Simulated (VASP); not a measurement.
# PbO2 (P4_2/mnm) in VASP: further runs

PbO2 is run at these levels: r2SCAN; tasks: single point.

All numbers are computed with VASP 6.6.1; they aren't measurements. Logs are shortened: lines on timing, memory, paths and dates and some standing lists are left out, and cuts for length are marked.

## (1) The cell of the first run

It takes space group P4_2/mnm (No. 136, tetragonal). The conventional cell has a = 4.984 Å, b = 4.984 Å, c = 3.510 Å, α = 90.00°, β = 90.00°, γ = 90.00°. Within 2.9 Å of Pb (site symmetry mmm) lie 6 O at 2.17 to 2.22 Å. O (site symmetry m2m) has 3 Pb at 2.17 to 2.22 Å and 1 O at 2.71 Å within 2.9 Å.

## (2) Single point, r2SCAN (uniaxial z strain +3.0%)

POSCAR

```
PbO2
1.0
    4.9838460811      0.0000000000      0.0000000000
    0.0000000000      4.9838460811      0.0000000000
    0.0000000000      0.0000000000      3.5098509722
Pb O
2 4
Direct
    0.0000000000      0.0000000000      0.0000000000
    0.5000000000      0.5000000000      0.5000000000
    0.3078609764      0.3078609764      0.0000000000
    0.1921390236      0.8078609764      0.5000000000
    0.8078609764      0.1921390236      0.5000000000
    0.6921390236      0.6921390236      0.0000000000
```

INCAR.step1

```
PREC = Accurate ; ENCUT = 520
ISMEAR = -1 ; SIGMA = 0.02
LREAL = F ; LASPH = T
NELM = 100 ; NBANDS = 35
GGA = PE ; ALGO = Normal
EDIFF = 1E-4 ; LWAVE = T
LCHARG = F
```

INCAR.step2

```
PREC = Accurate ; ENCUT = 520
EDIFF = 1E-6 ; ISMEAR = -1
SIGMA = 0.02 ; LREAL = F
LASPH = T ; NELM = 100
ALGO = Normal ; ISIF = 2
LWAVE = F ; LCHARG = F
METAGGA = R2SCAN ; LMIXTAU = T
NBANDS = 35 ; ISTART = 1
```

KPOINTS

```
Automatic mesh
0
Gamma
  6 6 8
```

Potentials or basis: VASP PAW PBE potentials, release 64 (Pb_d, O).

On the command line:

```
> cat potpaw_PBE.64/Pb_d/POTCAR potpaw_PBE.64/O/POTCAR > POTCAR
> cp INCAR.step1 INCAR
> mpirun -np 1 vasp_std > vasp.out
> cp INCAR.step2 INCAR
> mpirun -np 1 vasp_std > vasp.out
```

OUTCAR:

```text
PREC = Accurate
   ENCUT = 520
   EDIFF = 1E-6
   ISMEAR = -1
   LREAL = F
   LASPH = T
   NELM = 100
   ISIF = 2
   METAGGA = R2SCAN
   ISTART = 1

 ion  position               nearest neighbor table
   1  0.000  0.000  0.000-   3 2.17   6 2.17   5 2.22   4 2.22   4 2.22   5 2.22   2 3.94   2 3.94
                             2 3.94   2 3.94   2 3.94   2 3.94   2 3.94   2 3.94
   2  0.500  0.500  0.500-   4 2.17   5 2.17   3 2.22   6 2.22   3 2.22   6 2.22   1 3.94   1 3.94
                             1 3.94   1 3.94   1 3.94   1 3.94   1 3.94   1 3.94
   3  0.308  0.308  0.000-   1 2.17   2 2.22   2 2.22
   4  0.192  0.808  0.500-   2 2.17   1 2.22   1 2.22
   5  0.808  0.192  0.500-   2 2.17   1 2.22   1 2.22
   6  0.692  0.692  0.000-   1 2.17   2 2.22   2 2.22

  LATTYP: Found a simple tetragonal cell.
 ALAT       =     4.9838460811
 C/A-ratio  =     0.7042454592

  Lattice vectors:

 A1 = (   4.9838460811,   0.0000000000,   0.0000000000)
 A2 = (   0.0000000000,   4.9838460811,   0.0000000000)
 A3 = (   0.0000000000,   0.0000000000,   3.5098509722)

Analysis of symmetry for initial positions (statically):
=====================================================================
 Subroutine PRICEL returns:
 Original cell was already a primitive cell.

 Routine SETGRP: Setting up the symmetry group for a
 simple tetragonal supercell.

 Subroutine GETGRP returns: Found 16 space group operations
 (whereof  8 operations were pure point group operations)
 out of a pool of 16 trial point group operations.

The static configuration has the point symmetry D_2h.
 The point group associated with its full space group is D_4h.

Analysis of symmetry for dynamics (positions and initial velocities):
=====================================================================
 Subroutine PRICEL returns:
 Original cell was already a primitive cell.

 Routine SETGRP: Setting up the symmetry group for a
 simple tetragonal supercell.

 Subroutine GETGRP returns: Found 16 space group operations
 (whereof  8 operations were pure point group operations)
 out of a pool of 16 trial point group operations.

The dynamic configuration has the point symmetry D_2h.
 The point group associated with its full space group is D_4h.

 Subroutine INISYM returns: Found 16 space group operations
 (whereof  8 operations are pure point group operations),
 and found     1 'primitive' translations

----------------------------------------------------------------------------------------

                                     Primitive cell

  volume of cell :      87.1802

  direct lattice vectors                    reciprocal lattice vectors
     4.983846081  0.000000000  0.000000000     0.200648251  0.000000000  0.000000000
     0.000000000  4.983846081  0.000000000     0.000000000  0.200648251  0.000000000
     0.000000000  0.000000000  3.509850972     0.000000000  0.000000000  0.284912382

  length of vectors
     4.983846081  4.983846081  3.509850972     0.200648251  0.200648251  0.284912382

  position of ions in fractional coordinates (direct lattice)
     0.000000000  0.000000000  0.000000000
     0.500000000  0.500000000  0.500000000
     0.307860976  0.307860976  0.000000000
     0.192139024  0.807860976  0.500000000
     0.807860976  0.192139024  0.500000000
     0.692139024  0.692139024  0.000000000

  ion indices of the primitive-cell ions
   primitive index   ion index
                 1           1
                 2           2
                 3           3
                 4           4
                 5           5
                 6           6

----------------------------------------------------------------------------------------

 KPOINTS: Automatic mesh

Automatic generation of k-mesh.
 Grid dimensions read from file:
 generate k-points for:    6    6    8

 Generating k-lattice:

  Cartesian coordinates                     Fractional coordinates (reciprocal lattice)
     0.033441375  0.000000000  0.000000000     0.166666667  0.000000000  0.000000000
     0.000000000  0.033441375  0.000000000     0.000000000  0.166666667  0.000000000
     0.000000000  0.000000000  0.035614048     0.000000000  0.000000000  0.125000000

  Length of vectors
     0.033441375  0.033441375  0.035614048

  Shift w.r.t. Gamma in fractional coordinates (k-lattice)
     0.000000000  0.000000000  0.000000000

 Subroutine IBZKPT returns following result:
 ===========================================

 Found     50 irreducible k-points:

 Following reciprocal coordinates:
            Coordinates               Weight
  0.000000  0.000000  0.000000      1.000000
  0.166667  0.000000  0.000000      4.000000
  0.333333  0.000000  0.000000      4.000000
  0.500000  0.000000  0.000000      2.000000
  0.166667  0.166667  0.000000      4.000000
  0.333333  0.166667  0.000000      8.000000
[... 16 lines left out ...]
  0.333333  0.000000  0.250000      8.000000
  0.500000  0.000000  0.250000      4.000000
 [... further k-points ...]
   k-points           NKPTS =     50   k-points in BZ     NKDIM =     50   number of bands    NBANDS=     35
   number of dos      NEDOS =    301   number of ions     NIONS =      6
   total plane-waves  NPLWV =  44800
   dimension x,y,z NGX =    40 NGY =   40 NGZ =   28
   dimension x,y,z NGXF=    80 NGYF=   80 NGZF=   56
   ions per type =               2   4
   NGX,Y,Z   is equivalent  to a cutoff of  13.34, 13.34, 13.26 a.u.
   NGXF,Y,Z  is equivalent  to a cutoff of  26.69, 26.69, 26.52 a.u.
 SYSTEM =  unknown system
   PREC   = accura    normal or accurate (medium, high low for compatibility)
   ISTART =      1    job   : 0-new  1-cont  2-samecut
   ICHARG =      0    charge: 1-file 2-atom 10-const
   ISPIN  =      1    spin polarized calculation?
   LNONCOLLINEAR =      F non collinear calculations
   LSORBIT =      F    spin-orbit coupling
   LASPH  =      T    aspherical Exc in radial PAW
   ENCUT  =  520.0 eV  38.22 Ry    6.18 a.u.   9.27  9.27  6.53*2*pi/ulx,y,z
   NELM   =    100;   NELMIN=  2; NELMDL=  0     # of ELM steps
   EDIFF  = 0.1E-05   stopping-criterion for ELM
   LREAL  =      F    real-space projection
   EDIFFG = 0.1E-04   stopping-criterion for IOM
   NSW    =      0    number of steps for IOM
   IBRION =     -1    ionic relax: 0-MD 1-quasi-New 2-CG
   NFREE  =      0    steps in history (QN), initial steepest desc. (CG)
   ISIF   =      2    stress and relaxation
   ISYM   =      2    0-nonsym 1-usesym 2-fastsym
   POTIM  = 0.5000    time-step for ionic-motion
   TEBEG  =    0.0;   TEEND  =   0.0 temperature during run
   PSTRESS=    0.0 pullay stress
   NELECT =      52.0000    total number of electrons
   NUPDOWN=      -1.0000    fix difference up-down
   EMIN   =  10.00;   EMAX   =-10.00  energy-range for DOS
   EFERMI =   0.00;   METHOD = LEGACY
   ISMEAR =    -1;   SIGMA  =   0.02  broadening in eV -4-tet -1-fermi 0-gaus
   EFERMI_NEDOS =   21; number of points for ismear=-14 and -15
   IALGO  =     38    algorithm
   IMIX   =      4    mixing-type and parameters
     AMIX     =   0.40;   BMIX     =  1.00
     AMIX_MAG =   1.60;   BMIX_MAG =  1.00
  volume/ion in A,a.u.               =      14.53        98.05
  Fermi-wavevector in a.u.,A,eV,Ry     =   1.378066  2.604167 25.838355  1.899066
  Thomas-Fermi vector in A             =   2.503162
   LORBIT       =      0    0 simple, 1 ext, 2 COOP (PROOUT), +10 PAW based schemes
   METAGGA = R2SCAN    functional components
   LHFCALC =     F    Hartree Fock is set to
   AEXX    =    0.0000 exact exchange contribution
   IVDW    =     0    specifies the selected vdW correction
   LEPSILON=     F    determine dielectric tensor
   LRPA    =     F    only Hartree local field effects (RPA)
 non-spin polarized calculation
  energy-cutoff  :      520.00
  volume of cell :       87.18
 maximum number of plane-waves:      2369
 NGX is ok and might be reduce to    40

 number of electron      52.0000011 magnetization

 Free energy of the ion-electron system (eV)
  ---------------------------------------------------
  ext. energy  EPLUGINS =         0.00000000
  ---------------------------------------------------
  free energy    TOTEN  =      -142.21711150 eV

  energy without entropy =     -142.21689842  energy(sigma->0) =     -142.21700496

 E-fermi :   3.5363     XC(G=0): -11.2042

 val. band max:        3.4701802775   @ k =   0.0000   0.0000   0.1250
 cond. band min:       3.5671726356   @ k =   0.0000   0.0000   0.0000
 fundamental gap:      0.0969923581
 Fermi energy:         3.5363132378

 k-point     1 :       0.0000    0.0000    0.0000
  band No.  band energies     occupation
      1     -15.4297      2.00000
      2     -15.3194      2.00000
      3     -13.8340      2.00000
      4     -13.8340      2.00000
      5     -12.4099      2.00000
      6     -12.2058      2.00000
[... 27 lines left out ...]
     34      15.3596      0.00000
     35      15.9920      0.00000

 k-point     2 :       0.1667    0.0000    0.0000
  band No.  band energies     occupation
      1     -15.3569      2.00000
      2     -15.2705      2.00000
      3     -14.0306      2.00000
      4     -13.9686      2.00000
      5     -12.1980      2.00000
      6     -12.1977      2.00000
[... 27 lines left out ...]
     34      15.6920      0.00000
     35      16.0013      0.00000

 k-point     3 :       0.3333    0.0000    0.0000
  band No.  band energies     occupation
      1     -15.1625      2.00000
      2     -15.1343      2.00000
      3     -14.3726      2.00000
      4     -14.2794      2.00000
      5     -12.1903      2.00000
      6     -12.1898      2.00000
[... 27 lines left out ...]
     34      16.1187      0.00000
     35      16.3185      0.00000
[... 723 lines left out ...]
 k-point    23 :       0.3333    0.0000    0.2500
  band No.  band energies     occupation
      1     -14.9727      2.00000
      2     -14.9548      2.00000
      3     -14.5903      2.00000
      4     -14.5524      2.00000
      5     -12.2299      2.00000
      6     -12.0875      2.00000
[... 27 lines left out ...]
     34      15.6397      0.00000
     35      16.2285      0.00000

 k-point    24 :       0.5000    0.0000    0.2500
  band No.  band energies     occupation
      1     -14.9045      2.00000
      2     -14.9045      2.00000
      3     -14.6327      2.00000
      4     -14.6327      2.00000
      5     -12.1341      2.00000
      6     -12.1341      2.00000
[... 27 lines left out ...]
     34      15.6575      0.00000
     35      16.3289      0.00000

 [... further k-points ...]

------------------------ aborting loop because EDIFF is reached ----------------------------------------

  FORCE on cell =-STRESS in cart. coord.  units (eV):
  Direction    XX          YY          ZZ          XY          YZ          ZX
  --------------------------------------------------------------------------------------
  -------------------------------------------------------------------------------------
  Total       -1.5644100     -1.5644100     -3.5903752     -0.0000000      0.0000000      0.0000000
  in kB      -28.7503578    -28.7503578    -65.9830667     -0.0000000      0.0000000      0.0000000
  external PRESSURE =     -41.1612608 kB  Pullay stress =       0.0000000 kB

 VOLUME and BASIS-vectors are now :
 -----------------------------------------------------------------------------
  energy-cutoff  :      520.00
  volume of cell :       87.18
      direct lattice vectors                 reciprocal lattice vectors
     4.983846081  0.000000000  0.000000000     0.200648251  0.000000000  0.000000000
     0.000000000  4.983846081  0.000000000     0.000000000  0.200648251  0.000000000
     0.000000000  0.000000000  3.509850972     0.000000000  0.000000000  0.284912382

 POSITION                                       TOTAL-FORCE (eV/Angst)
 -----------------------------------------------------------------------------------
      0.00000      0.00000      0.00000         0.000000      0.000000      0.000000
      2.49192      2.49192      1.75493         0.000000      0.000000      0.000000
      1.53433      1.53433      0.00000        -0.004540     -0.004540     -0.000000
      0.95759      4.02625      1.75493         0.004540     -0.004540     -0.000000
      4.02625      0.95759      1.75493        -0.004540      0.004540      0.000000
      3.44951      3.44951      0.00000         0.004540      0.004540      0.000000
 -----------------------------------------------------------------------------------
    total drift:                                0.000000      0.000000     -0.000000

  FREE ENERGIE OF THE ION-ELECTRON SYSTEM (eV)
  ---------------------------------------------------
  free  energy   TOTEN  =      -142.2171115027 eV

  energy  without entropy=     -142.2168984179  energy(sigma->0) =     -142.21700496
```

Run time: 4.8 min. Hardware: 1 thread of Intel Xeon 8481C, shared host; peak memory 0.29 GiB.

What came out:

```yaml
Free_energy: -142.2171 eV
Pressure: -4.1 GPa
Largest_force: 0.006 eV/Å
Band_gap_on_the_k_mesh: 0.10 eV (least direct gap 0.18 eV)
```

Forces on the atoms (eV/Å):
```
Pb   0.000  0.000  0.000
Pb   0.000  0.000  0.000
O   -0.005 -0.005  0.000
O    0.005 -0.005  0.000
O   -0.005  0.005  0.000
O    0.005  0.005  0.000
```

Caveat: the cell differs from its parent crystal (uniaxial z strain +3.0%); the cell stands under tension; the structure was generated, so it needn't be the stable form of PbO2; the PAW data sets were made with another functional, which shifts forces and pressure a little; spin-orbit coupling is left out, which moves the levels of the heavy elements.

## (3) Single point, r2SCAN (uniaxial z strain +4.0%)

POSCAR

```
PbO2
1.0
    4.9838460811      0.0000000000      0.0000000000
    0.0000000000      4.9838460811      0.0000000000
    0.0000000000      0.0000000000      3.5439271952
Pb O
2 4
Direct
    0.0000000000      0.0000000000      0.0000000000
    0.5000000000      0.5000000000      0.5000000000
    0.3079107690      0.3079107690      0.0000000000
    0.1920892310      0.8079107690      0.5000000000
    0.8079107690      0.1920892310      0.5000000000
    0.6920892310      0.6920892310      0.0000000000
```

INCAR.step1

```
  PREC = Accurate
  ENCUT = 520
  ISMEAR = -1
  SIGMA = 0.02
  LREAL = False
  LASPH = True
  NELM = 100
  NBANDS = 35
  GGA = PE
  ALGO = Normal
  EDIFF = 1E-4
  LWAVE = True
  LCHARG = False
```

INCAR.step2

```
  PREC = Accurate
  ENCUT = 520
  EDIFF = 1E-6
  ISMEAR = -1
  SIGMA = 0.02
  LREAL = False
  LASPH = True
  NELM = 100
  ALGO = Normal
  ISIF = 2
  LWAVE = False
  LCHARG = False
  METAGGA = R2SCAN
  LMIXTAU = True
  NBANDS = 35
  ISTART = 1
```

KPOINTS

```
regular mesh
0
Gamma
  6 6 8
```

Potentials or basis: VASP PAW PBE potentials, release 64 (Pb_d, O).

On the command line:

```
> cat potpaw_PBE.64/Pb_d/POTCAR potpaw_PBE.64/O/POTCAR > POTCAR
> cp INCAR.step1 INCAR
> mpirun -np 1 vasp_std > vasp.out
> cp INCAR.step2 INCAR
> mpirun -np 1 vasp_std > vasp.out
```

Run time: 4.8 min. Hardware: 1 thread of Intel Xeon 8481C, shared host; peak memory 0.29 GiB.

It converged, with:

- Free energy: -142.1778 eV
- Pressure: -5.5 GPa
- Largest force: 0.003 eV/Å
- Band gap on the k mesh: 0.10 eV (least direct gap 0.15 eV)

Forces on the atoms (eV/Å):
```
Pb   0.000  0.000  0.000
Pb   0.000  0.000  0.000
O   -0.002 -0.002  0.000
O    0.002 -0.002  0.000
O   -0.002  0.002  0.000
O    0.002  0.002  0.000
```

Stress tensor (GPa, compression positive):
```
-3.95  0.00  0.00
 0.00 -3.95  0.00
 0.00  0.00 -8.68
```

Levels at points of the mesh, in eV from the valence-band top:
| k point | band 23 | band 24 | band 25 | band 26 | band 27 | band 28 | band 29 | band 30 |
| --- | --- | --- | --- | --- | --- | --- | --- | --- |
| (0.00, 0.00, 0.00) | -0.61 | -0.61 | -0.48 | -0.48 | 0.10 | 4.22 | 6.22 | 6.22 |
| (0.50, 0.00, 0.00) | -0.63 | -0.63 | -0.30 | -0.30 | 2.60 | 2.60 | 6.77 | 6.77 |
| (0.50, 0.50, 0.00) | -0.67 | -0.67 | -0.39 | -0.39 | 2.87 | 2.87 | 7.07 | 7.07 |
| (0.00, 0.00, 0.50) | -1.04 | -1.04 | -0.74 | -0.74 | 3.90 | 3.90 | 9.51 | 9.51 |
| (0.50, 0.00, 0.50) | -0.68 | -0.68 | -0.08 | -0.08 | 4.25 | 4.25 | 7.98 | 7.98 |
| (0.50, 0.50, 0.50) | -0.59 | -0.59 | -0.43 | -0.43 | 3.03 | 3.03 | 8.93 | 8.93 |

Caveat: the cell differs from its parent crystal (uniaxial z strain +4.0%); the cell stands under tension; the structure was generated, so it needn't be the stable form of PbO2; the PAW data sets were made with another functional, which shifts forces and pressure a little; spin-orbit coupling is left out, which moves the levels of the heavy elements. A k mesh can miss the band edges.
